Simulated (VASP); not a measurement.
# TiO2 (C2/c) in VASP: a series of runs, part 2 of 2

VASP 6.6.1. Earlier steps stand in the parts before.

## (4) Single point, r2SCAN (strain -0.0300 x Voigt [0, 0, 1, 0, 0, 0])

POSCAR

```
TiO2
1.0
    2.6711600402     -2.6712510909     -0.0195633664
    2.6711600402      2.6712510909     -0.0195633664
   -2.6353413730      0.0000000000      4.6676859570
Ti O
2 4
Direct
    0.1249747467      0.8750252533      0.2500000000
    0.8750252533      0.1249747467      0.7500000000
    0.3322819419      0.0822483592      0.6645446501
    0.6677180581      0.9177516408      0.3354553499
    0.9177516408      0.6677180581      0.8354553499
    0.0822483592      0.3322819419      0.1645446501
```

INCAR.step1

```
SYSTEM = TiO2
PREC = Accurate
ENCUT = 520
ISMEAR = 0
SIGMA = 0.05
LREAL = .False.
LASPH = .True.
NELM = 60
NBANDS = 33
GGA = PE
ALGO = Normal
EDIFF = 1E-4
LWAVE = .True.
LCHARG = .False.
```

INCAR.step2

```
SYSTEM = TiO2
PREC = Accurate
ENCUT = 520
EDIFF = 1E-6
ISMEAR = 0
SIGMA = 0.05
LREAL = .False.
LASPH = .True.
NELM = 60
ALGO = Normal
ISIF = 2
LWAVE = .False.
LCHARG = .False.
METAGGA = R2SCAN
LMIXTAU = .True.
NBANDS = 33
ISTART = 1
```

KPOINTS

```
regular mesh
0
Gamma
  6 6 6
  0 0 0
```

Potentials or basis: VASP PAW PBE potentials, release 64 (Ti_sv, O).

On the command line:

```sh
$ cat potpaw_PBE.64/Ti_sv/POTCAR potpaw_PBE.64/O/POTCAR > POTCAR
$ cp INCAR.step1 INCAR
$ mpirun -np 1 vasp_std > vasp.out
$ cp INCAR.step2 INCAR
$ mpirun -np 1 vasp_std > vasp.out
```

OUTCAR:

```text
SYSTEM = TiO2
   PREC = Accurate
   ENCUT = 520
   EDIFF = 1E-6
   ISMEAR = 0
   LREAL = .False.
   LASPH = .True.
   NELM = 60
   ISIF = 2
   METAGGA = R2SCAN
   ISTART = 1

 ion  position               nearest neighbor table
   1  0.125  0.875  0.250-   3 1.93   5 1.93   4 1.93   6 1.93   4 1.93   6 1.93
   2  0.875  0.125  0.750-   4 1.93   6 1.93   5 1.93   3 1.93   5 1.93   3 1.93
   3  0.332  0.082  0.665-   1 1.93   2 1.93   2 1.93
   4  0.668  0.918  0.335-   2 1.93   1 1.93   1 1.93
   5  0.918  0.668  0.835-   1 1.93   2 1.93   2 1.93
[... 1076 lines left out ...]
  -------------------------------------------------------------------------------------
  Total        2.5060013      2.5058649      6.6353289      0.0000000      0.0000000      0.0089071
  in kB       60.5264466     60.5231523    160.2604425      0.0000000      0.0000000      0.2151297
  external PRESSURE =      93.7700138 kB  Pullay stress =       0.0000000 kB

 VOLUME and BASIS-vectors are now :
 -----------------------------------------------------------------------------
  energy-cutoff  :      520.00
  volume of cell :       66.34
      direct lattice vectors                 reciprocal lattice vectors
     2.671160040 -2.671251091 -0.019563366     0.187961819 -0.187178211  0.106121869
     2.671160040  2.671251091 -0.019563366     0.187961819  0.187178211  0.106121869
    -2.635341373  0.000000000  4.667685957     0.001575584  0.000000000  0.215128484

 POSITION                                       TOTAL-FORCE (eV/Angst)
 -----------------------------------------------------------------------------------
      2.01232      2.00357      1.14736        -0.000000     -0.002612     -0.000000
      0.69465     -2.00357      3.48120        -0.000000      0.002612     -0.000000
     -0.64403     -0.66790      3.09378         0.003342      0.002501      0.713132
      3.35100      0.66790      1.53478        -0.003342     -0.002501     -0.713132
      2.03333     -0.66790      3.86863        -0.003342      0.002501     -0.713132
      0.67365      0.66790      0.75993         0.003342     -0.002501      0.713132
 -----------------------------------------------------------------------------------
    total drift:                                0.000000      0.000000     -0.000000

  FREE ENERGIE OF THE ION-ELECTRON SYSTEM (eV)
  ---------------------------------------------------
  free  energy   TOTEN  =       -69.7499757995 eV

  energy  without entropy=      -69.7499757995  energy(sigma->0) =      -69.74997580
```

It took 14 min on 1 thread of Intel Xeon 8259CL, shared host; peak memory 0.26 GiB.

Results:

```yaml
Free_energy: -69.7500 eV
Pressure: 9.4 GPa
Largest_force: 0.713 eV/Å
Band_gap_on_the_k_mesh: 2.65 eV (least direct gap 2.95 eV)
```

Forces on the atoms (eV/Å):
```
Ti   0.000 -0.003  0.000
Ti   0.000  0.003  0.000
O    0.003  0.003  0.713
O   -0.003 -0.003 -0.713
O   -0.003  0.003 -0.713
O    0.003 -0.003  0.713
```

Levels at points of the mesh, in eV from the valence-band top:
| k point | band 21 | band 22 | band 23 | band 24 | band 25 | band 26 | band 27 | band 28 |
| --- | --- | --- | --- | --- | --- | --- | --- | --- |
| (0.00, 0.00, 0.00) | -0.60 | -0.60 | -0.45 | -0.45 | 2.65 | 3.50 | 4.69 | 4.69 |
| (0.50, 0.00, 0.00) | -1.96 | -0.94 | -0.70 | -0.56 | 3.82 | 4.19 | 4.22 | 4.33 |
| (0.50, 0.50, 0.00) | -2.00 | -2.00 | 0.00 | 0.00 | 4.01 | 4.01 | 4.49 | 4.49 |
| (0.00, 0.00, 0.50) | -1.18 | -1.18 | -0.04 | -0.04 | 3.06 | 3.06 | 4.47 | 4.47 |
| (0.50, 0.00, 0.50) | -1.96 | -0.94 | -0.70 | -0.55 | 3.82 | 4.19 | 4.21 | 4.34 |
| (0.50, 0.50, 0.50) | -2.00 | -2.00 | 0.00 | 0.00 | 4.01 | 4.01 | 4.49 | 4.49 |

Caveat: the cell differs from its parent crystal (strain -0.0300 x Voigt [0, 0, 1, 0, 0, 0]); the stress differs along the axes, from 6 to 16 GPa; the PAW data sets were made with another functional, which shifts forces and pressure a little. A k mesh can miss the band edges.

## (5) Single point, r2SCAN (strain +0.0150 x Voigt [0, 0, 1, 0, 0, 0])

POSCAR: that of step 4 with these lines changed.

```diff
@@ -2,5 +2,5 @@
 1.0
-    2.6711600402     -2.6712510909     -0.0195633664
-    2.6711600402      2.6712510909     -0.0195633664
-   -2.6353413730      0.0000000000      4.6676859570
+    2.6711600402     -2.6712510909     -0.0204709453
+    2.6711600402      2.6712510909     -0.0204709453
+   -2.6353413730      0.0000000000      4.8842280890
 Ti O
```

INCAR.step1

```
ALGO = Normal ; EDIFF = 1E-4
ENCUT = 520 ; GGA = PE
ISMEAR = 0 ; LASPH = T
LCHARG = F ; LREAL = F
LWAVE = T ; NBANDS = 33
NELM = 100 ; PREC = Accurate
SIGMA = 0.05
```

INCAR.step2

```
ALGO = Normal ; EDIFF = 1E-7
ENCUT = 520 ; ISIF = 2
ISMEAR = 0 ; ISTART = 1
LASPH = T ; LCHARG = T
LELF = T ; LMIXTAU = T
LREAL = F ; LVHAR = T
LWAVE = F ; METAGGA = R2SCAN
NBANDS = 33 ; NELM = 100
PREC = Accurate ; SIGMA = 0.05
```

KPOINTS

```
k-points
0
Gamma
  6 6 6
```

On the command line:

```sh
$ cat potpaw_PBE.64/Ti_sv/POTCAR potpaw_PBE.64/O/POTCAR > POTCAR
$ cp INCAR.step1 INCAR
$ mpirun -np 1 vasp_std > vasp.out
$ cp INCAR.step2 INCAR
$ mpirun -np 1 vasp_std > vasp.out
```

Wall time 15 min (1 thread of Intel Xeon 8259CL, shared host); peak memory 0.27 GiB.

It converged, with:

```yaml
Free_energy: -69.8479 eV
Pressure: -2.1 GPa
Largest_force: 0.230 eV/Å
Band_gap_on_the_k_mesh: 2.58 eV (least direct gap 2.89 eV)
```

Forces in eV/Å, atoms in the order of the input:
```
Ti   0.000 -0.001  0.000
Ti   0.000  0.001  0.000
O   -0.001 -0.001 -0.230
O    0.001  0.001  0.230
O    0.001 -0.001  0.230
O   -0.001  0.001 -0.230
```

Stress tensor (GPa, compression positive):
```
-0.87  0.00  0.00
 0.00 -0.87  0.00
 0.00  0.00 -4.69
```

Levels at points of the mesh, in eV from the valence-band top:
| k point | band 20 | band 21 | band 22 | band 23 | band 24 | band 25 | band 26 | band 27 | band 28 | band 29 |
| --- | --- | --- | --- | --- | --- | --- | --- | --- | --- | --- |
| (0.00, 0.00, 0.00) | -0.83 | -0.83 | -0.83 | -0.42 | -0.42 | 2.58 | 3.24 | 4.43 | 4.43 | 4.44 |
| (0.50, 0.00, 0.00) | -1.92 | -1.89 | -0.90 | -0.90 | -0.67 | 3.68 | 3.90 | 3.99 | 3.99 | 4.68 |
| (0.50, 0.50, 0.00) | -2.64 | -2.05 | -2.05 | 0.00 | 0.00 | 3.68 | 3.68 | 4.14 | 4.14 | 5.30 |
| (0.00, 0.00, 0.50) | -1.37 | -1.29 | -1.29 | -0.10 | -0.10 | 2.90 | 2.90 | 4.19 | 4.19 | 4.69 |
| (0.50, 0.00, 0.50) | -1.92 | -1.89 | -0.90 | -0.90 | -0.67 | 3.68 | 3.90 | 3.99 | 3.99 | 4.68 |
| (0.50, 0.50, 0.50) | -2.64 | -2.05 | -2.05 | 0.00 | 0.00 | 3.68 | 3.68 | 4.14 | 4.14 | 5.30 |

Caveat: the cell differs from its parent crystal (strain +0.0150 x Voigt [0, 0, 1, 0, 0, 0]); the PAW data sets were made with another functional, which shifts forces and pressure a little. A k mesh can miss the band edges.

## (6) Overview

| cell | gap on the mesh (eV) | pressure (GPa) | largest force (eV/Å) |
| --- | --- | --- | --- |
| a = 3.778, b = 3.778, c = 5.235 Å, angles 111.1, 111.1, 90.0°, 6 atoms | 2.70 | 19.8 | 1.70 |
| a = 3.778, b = 3.778, c = 5.298 Å, angles 110.9, 110.9, 90.0°, 6 atoms | 2.67 | 14.3 | 1.16 |
| a = 3.778, b = 3.778, c = 5.360 Å, angles 110.6, 110.6, 90.0°, 6 atoms | 2.65 | 9.4 | 0.71 |
| a = 3.778, b = 3.778, c = 5.550 Å, angles 109.9, 109.9, 90.0°, 6 atoms | 2.58 | -2.1 | 0.23 |

Alike in all rows: task single point; level r2SCAN; potentials or basis VASP PAW PBE potentials, release 64 (Ti_sv, O); no spin polarisation; k mesh 6 × 6 × 6; cutoff (eV) 520; smearing gaussian 0.05 eV.

Caveats: the PAW data sets were made with another functional, which shifts forces and pressure a little; the stress differs along the axes, from 11 to 37 GPa (at least some runs); the stress differs along the axes, from 9 to 25 GPa (at least some runs); the stress differs along the axes, from 6 to 16 GPa (at least some runs).

Absolute energies hang on the potentials; compare differences alone.
